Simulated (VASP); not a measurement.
# Rb (Im-3m) in VASP: relaxation of cell and atoms with r2SCAN

Aim: the relaxation of cell and atoms of Rb with r2SCAN.

Program: VASP 6.6.1. These are calculated values, not measurements. Logs are shortened: lines on timing, memory, paths and dates and some standing lists are left out, and cuts for length are marked.

### 1 The cell of the first run

Symmetry: Im-3m, No. 229, cubic system. The conventional cell has a = 5.605 Å, b = 5.605 Å, c = 5.605 Å, α = 90.00°, β = 90.00°, γ = 90.00°.

### 2 Relaxation of cell and atoms, r2SCAN

POSCAR reads:

```
Rb
1.0
   -2.8025000000      2.8025000000      2.8025000000
    2.8025000000     -2.8025000000      2.8025000000
    2.8025000000      2.8025000000     -2.8025000000
Rb
1
Direct
    0.0000000000      0.0000000000      0.0000000000
```

INCAR.step1 reads:

```
PREC = Accurate ; ENCUT = 600
ISMEAR = -1 ; SIGMA = 0.05
LREAL = False ; LASPH = True
NELM = 100 ; GGA = PE
ALGO = Normal ; EDIFF = 1E-4
LWAVE = True ; LCHARG = False
```

INCAR.step2 reads:

```
PREC = Accurate ; ENCUT = 600
EDIFF = 1E-6 ; ISMEAR = -1
SIGMA = 0.05 ; LREAL = False
LASPH = True ; NELM = 100
ALGO = Normal ; ISIF = 3
LWAVE = False ; LCHARG = False
METAGGA = R2SCAN ; LMIXTAU = True
IBRION = 2 ; NSW = 80
EDIFFG = -0.02 ; ISTART = 1
```

KPOINTS reads:

```
Automatic mesh
0
Gamma
  12 12 12
```

Potentials or basis: VASP PAW PBE potentials, release 64 (Rb_sv).

Command:

```sh
> cat potpaw_PBE.64/Rb_sv/POTCAR > POTCAR
> cp INCAR.step1 INCAR
> mpirun -np 1 vasp_std > vasp.out
> cp INCAR.step2 INCAR
> mpirun -np 1 vasp_std > vasp.out
```

OUTCAR:

```text
PREC = Accurate
   ENCUT = 600
   EDIFF = 1E-6
   ISMEAR = -1
   LREAL = False
   LASPH = True
   NELM = 100
   ISIF = 3
   METAGGA = R2SCAN
   IBRION = 2
   NSW = 80
   EDIFFG = -0.02
   ISTART = 1

 ion  position               nearest neighbor table
   1  0.000  0.000  0.000-

  LATTYP: Found a body centered cubic cell.
 ALAT       =     5.6050000000

  Lattice vectors:

 A1 = (  -2.8025000000,   2.8025000000,   2.8025000000)
 A2 = (   2.8025000000,  -2.8025000000,   2.8025000000)
 A3 = (   2.8025000000,   2.8025000000,  -2.8025000000)

Analysis of symmetry for initial positions (statically):
=====================================================================
 Subroutine PRICEL returns:
 Original cell was already a primitive cell.

 Routine SETGRP: Setting up the symmetry group for a
 body centered cubic supercell.

 Subroutine GETGRP returns: Found 48 space group operations
 (whereof 48 operations were pure point group operations)
 out of a pool of 48 trial point group operations.

The static configuration has the point symmetry O_h .

Analysis of symmetry for dynamics (positions and initial velocities):
=====================================================================
 Subroutine PRICEL returns:
 Original cell was already a primitive cell.

 Routine SETGRP: Setting up the symmetry group for a
 body centered cubic supercell.

 Subroutine GETGRP returns: Found 48 space group operations
 (whereof 48 operations were pure point group operations)
 out of a pool of 48 trial point group operations.

The dynamic configuration has the point symmetry O_h .

 Subroutine INISYM returns: Found 48 space group operations
 (whereof 48 operations are pure point group operations),
 and found     1 'primitive' translations

----------------------------------------------------------------------------------------

                                     Primitive cell

  volume of cell :      88.0434

  direct lattice vectors                    reciprocal lattice vectors
    -2.802500000  2.802500000  2.802500000     0.000000000  0.178412132  0.178412132
     2.802500000 -2.802500000  2.802500000     0.178412132  0.000000000  0.178412132
     2.802500000  2.802500000 -2.802500000     0.178412132  0.178412132  0.000000000

  length of vectors
     4.854072388  4.854072388  4.854072388     0.252312857  0.252312857  0.252312857

  position of ions in fractional coordinates (direct lattice)
[... 82 lines left out ...]
   NFREE  =      1    steps in history (QN), initial steepest desc. (CG)
   ISIF   =      3    stress and relaxation
   ISYM   =      2    0-nonsym 1-usesym 2-fastsym
   POTIM  = 0.5000    time-step for ionic-motion
   TEBEG  =    0.0;   TEEND  =   0.0 temperature during run
   PSTRESS=    0.0 pullay stress
   NELECT =       9.0000    total number of electrons
   NUPDOWN=      -1.0000    fix difference up-down
   EMIN   =  10.00;   EMAX   =-10.00  energy-range for DOS
   EFERMI =   0.00;   METHOD = LEGACY
   ISMEAR =    -1;   SIGMA  =   0.05  broadening in eV -4-tet -1-fermi 0-gaus
   EFERMI_NEDOS =   21; number of points for ismear=-14 and -15
   IALGO  =     38    algorithm
   IMIX   =      4    mixing-type and parameters
     AMIX     =   0.40;   BMIX     =  1.00
     AMIX_MAG =   1.60;   BMIX_MAG =  1.00
  volume/ion in A,a.u.               =      88.04       594.15
  Fermi-wavevector in a.u.,A,eV,Ry     =   0.765462  1.446513  7.972081  0.585931
  Thomas-Fermi vector in A             =   1.865587
   LORBIT       =      0    0 simple, 1 ext, 2 COOP (PROOUT), +10 PAW based schemes
   METAGGA = R2SCAN    functional components
   LHFCALC =     F    Hartree Fock is set to
   AEXX    =    0.0000 exact exchange contribution
   IVDW    =     0    specifies the selected vdW correction
   LEPSILON=     F    determine dielectric tensor
   LRPA    =     F    only Hartree local field effects (RPA)
 conjugate gradient relaxation of ions
 non-spin polarized calculation
  energy-cutoff  :      600.00
  volume of cell :       88.04
 maximum number of plane-waves:      2988
   NGX = 19   NGY = 19   NGZ = 19

--------------------------------------- Ionic step        1  -------------------------------------------

 number of electron       9.0000000 magnetization

 Free energy of the ion-electron system (eV)
  ---------------------------------------------------
  ext. energy  EPLUGINS =         0.00000000
  ---------------------------------------------------
  free energy    TOTEN  =       -13.91701749 eV

  energy without entropy =      -13.90926867  energy(sigma->0) =      -13.91314308

------------------------ aborting loop because EDIFF is reached ----------------------------------------

  FORCE on cell =-STRESS in cart. coord.  units (eV):
  Direction    XX          YY          ZZ          XY          YZ          ZX
  --------------------------------------------------------------------------------------
  -------------------------------------------------------------------------------------
  Total        0.1266843      0.1266843      0.1266843      0.0000000     -0.0000000      0.0000000
  in kB        2.3053475      2.3053475      2.3053475      0.0000000     -0.0000000      0.0000000
  external PRESSURE =       2.3053475 kB  Pullay stress =       0.0000000 kB
[... 22 lines left out ...]
--------------------------------------- Ionic step        2  -------------------------------------------

 number of electron       9.0000000 magnetization

 E-fermi :   0.1019     XC(G=0):  -5.7602

 val. band max:        0.0858609189   @ k =   0.2500   0.2500   0.0000
 cond. band min:       0.1422948284   @ k =   0.3333   0.1667  -0.0000
 fundamental gap:      0.0564339096
 Fermi energy:         0.1018962197

 k-point     1 :       0.0000    0.0000    0.0000
  band No.  band energies     occupation
      1     -29.9664      2.00000
      2     -13.4543      2.00000
      3     -13.4543      2.00000
      4     -13.4543      2.00000
      5      -2.0057      2.00000
      6       4.2312      0.00000
      7       4.2312      0.00000
      8       4.2312      0.00000
[... 287 lines left out ...]
--------------------------------------- Ionic step        3  -------------------------------------------

 number of electron       9.0000000 magnetization

 Free energy of the ion-electron system (eV)
  ---------------------------------------------------
  ext. energy  EPLUGINS =         0.00000000
  ---------------------------------------------------
  free energy    TOTEN  =       -13.92170544 eV

  energy without entropy =      -13.91383630  energy(sigma->0) =      -13.91777087

 E-fermi :  -0.0209     XC(G=0):  -5.6247

 val. band max:       -0.0389439081   @ k =   0.2500   0.2500   0.0000
 cond. band min:       0.0180767312   @ k =   0.3333   0.1667  -0.0000
 fundamental gap:      0.0570206393
 Fermi energy:        -0.0209423687

 k-point     1 :       0.0000    0.0000    0.0000
  band No.  band energies     occupation
      1     -30.1173      2.00000
      2     -13.6099      2.00000
      3     -13.6099      2.00000
      4     -13.6099      2.00000
      5      -2.0569      2.00000
      6       4.0577      0.00000
      7       4.0577      0.00000
      8       4.0577      0.00000
[... 281 lines left out ...]
  FREE ENERGIE OF THE ION-ELECTRON SYSTEM (eV)
  ---------------------------------------------------
  free  energy   TOTEN  =       -13.9217054369 eV

  energy  without entropy=      -13.9138362973  energy(sigma->0) =      -13.91777087

 reached required accuracy - stopping structural energy minimisation
```

OUTCAR.step1:

```text
PREC = Accurate
   ENCUT = 600
   ISMEAR = -1
   LREAL = False
   LASPH = True
   NELM = 100
[... 478 lines left out ...]
 POSITION                                       TOTAL-FORCE (eV/Angst)
 -----------------------------------------------------------------------------------
      0.00000      0.00000      0.00000         0.000000      0.000000      0.000000
 -----------------------------------------------------------------------------------
    total drift:                                0.000000      0.000000     -0.000000

  FREE ENERGIE OF THE ION-ELECTRON SYSTEM (eV)
  ---------------------------------------------------
  free  energy   TOTEN  =        -0.9380677214 eV

  energy  without entropy=       -0.9296595128  energy(sigma->0) =       -0.93386362
```

Wall time 5.5 min (1 thread of Intel Xeon Platinum 8488C (Sapphire Rapids), shared host); peak memory 0.29 GiB.

What came out:

```yaml
Free_energy: -13.9217 eV
Relaxed_volume: 94.66 Å³/atom
Relaxed_cell: a = 4.973 Å, b = 4.973 Å, c = 4.973 Å, α = 109.47°, β = 109.47°, γ = 109.47°
Space_group_after_relaxing_to_0.1_Å: Im-3m (No. 229)
Energy_gained_by_relaxing: 4.7 meV/atom
Ionic_steps: 3
Pressure_after_relaxing: 0.0 GPa
Band_gap_on_the_k_mesh: zero (an odd number of electrons rules out a gap without spin polarisation)
```

The path:
```csv
step,energy change (eV),largest force (eV/Å),pressure (GPa),volume (Å³)
1,0.0000,0.0000,0.23,88.04
2,-0.0020,0.0000,0.17,89.67
3,-0.0047,0.0000,0.01,94.66
```

Final structure:
```
CELL_PARAMETERS angstrom
-2.87101 2.87101 2.87101
2.87101 -2.87101 2.87101
2.87101 2.87101 -2.87101
ATOMIC_POSITIONS crystal
Rb 0.00000 0.00000 0.00000
```

Levels at points of the mesh, in eV from the Fermi level:
```tsv
k point	band 2	band 3	band 4	band 5	band 6	band 7
(0.00, 0.00, 0.00)	-13.59	-13.59	-13.59	-2.04	4.08	4.08
(0.50, 0.00, 0.00)	-13.67	-13.62	-13.59	0.36	0.69	2.87
(0.50, 0.50, 0.50)	-13.65	-13.65	-13.65	1.35	1.35	3.42
```

Caveat: the PAW data sets were made with another functional, which shifts forces and pressure a little.

The gap in the log of VASP goes by the Fermi energy; the results here count the filled bands.